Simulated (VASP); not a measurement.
Mn:

```
CELL_PARAMETERS angstrom
2.48442 -1.64201 0.00000
2.48442 1.64201 0.00000
0.00000 0.00000 6.69817
ATOMIC_POSITIONS crystal
Mn 0.85000 0.15000 0.11700
Mn 0.65000 0.35000 0.61700
Mn 0.15000 0.85000 0.88300
Mn 0.35000 0.65000 0.38300
```

| Property | Result |
| --- | --- |
| Program | VASP 6.6.1 |
| Task | relaxation of cell and atoms |
| Functional | PBEsol |
| Potentials or basis | VASP PAW PBE potentials, release 64 (Mn_pv) |
| Cutoff | 600 eV |
| k mesh | 6 × 6 × 4 |
| Occupations | gaussian, width 0.1 eV |
| Spin | collinear spin, ferromagnetic start |
| Starting moments | [1.09, 1.09, 1.09, 1.09] μB |

At the start: pressure -11.9 GPa; volume 13.66 Å³/atom.

Question: How do energy, volume and symmetry change on relaxing?

Answer: Over 16 steps the energy falls by 1098.8 meV/atom and the volume is 10.34 Å³/atom (-24.3 %); space group Cmce (No. 64, to 0.1 Å) before, Fm-3m (No. 225, to 0.1 Å); moment 0.00 μB per cell.

The path:
| step | energy change (eV) | largest force (eV/Å) | pressure (GPa) | volume (Å³) |
| --- | --- | --- | --- | --- |
| 1 | 0.0000 | 3.0017 | -11.89 | 54.65 |
| 2 | -3.0654 | 0.6961 | -15.61 | 46.39 |
| 3 | -3.3955 | 2.0028 | 4.88 | 42.56 |
| 4 | -3.4201 | 1.4048 | -3.03 | 43.73 |
| 5 | -3.4252 | 1.4982 | -1.66 | 43.50 |
| 6 | -3.8909 | 0.9862 | 1.67 | 41.84 |
| 7 | -4.0086 | 0.7698 | 9.18 | 40.57 |
| 8 | -4.1486 | 0.5279 | -13.37 | 43.59 |
| 9 | -4.1710 | 0.5748 | -8.11 | 42.75 |
| 10 | -4.3510 | 0.4621 | -3.93 | 41.97 |
| 11 | -4.3586 | 0.4980 | -2.83 | 41.81 |
| 12 | -4.3876 | 0.1286 | 3.25 | 40.94 |
| 13 | -4.3880 | 0.1669 | 2.65 | 41.02 |
| 14 | -4.3921 | 0.1223 | -1.80 | 41.61 |
| 15 | -4.3944 | 0.0516 | -0.19 | 41.38 |
| 16 | -4.3952 | 0.0394 | 0.03 | 41.35 |

Final structure:
```
Mn
1.0
     1.71248   -1.70719    0.00000
     1.71248    1.70719    0.00000
     0.00000    0.00000    7.07136
Mn
4
Direct
  0.75166 0.24835 0.12509
  0.74835 0.25166 0.62509
  0.24835 0.75166 0.87491
  0.25166 0.74835 0.37491
```

Caveat: the k points lie up to 0.43 Å⁻¹ apart in the final cell, too coarse for converged energies and pressures of a metal; the volume moved by over 15 % at a fixed basis, so the end points are rough; the moments typed at the start vanished in this run; the PAW data sets were made with another functional, which shifts forces and pressure a little.

Timing: the PBEsol cell relaxation behind this (4 atoms in its input) took 38 min (wall time) on one MPI rank of Intel Xeon 8259CL. The command was `mpirun -np 1 vasp_std > vasp.out`. The host was shared with other jobs.
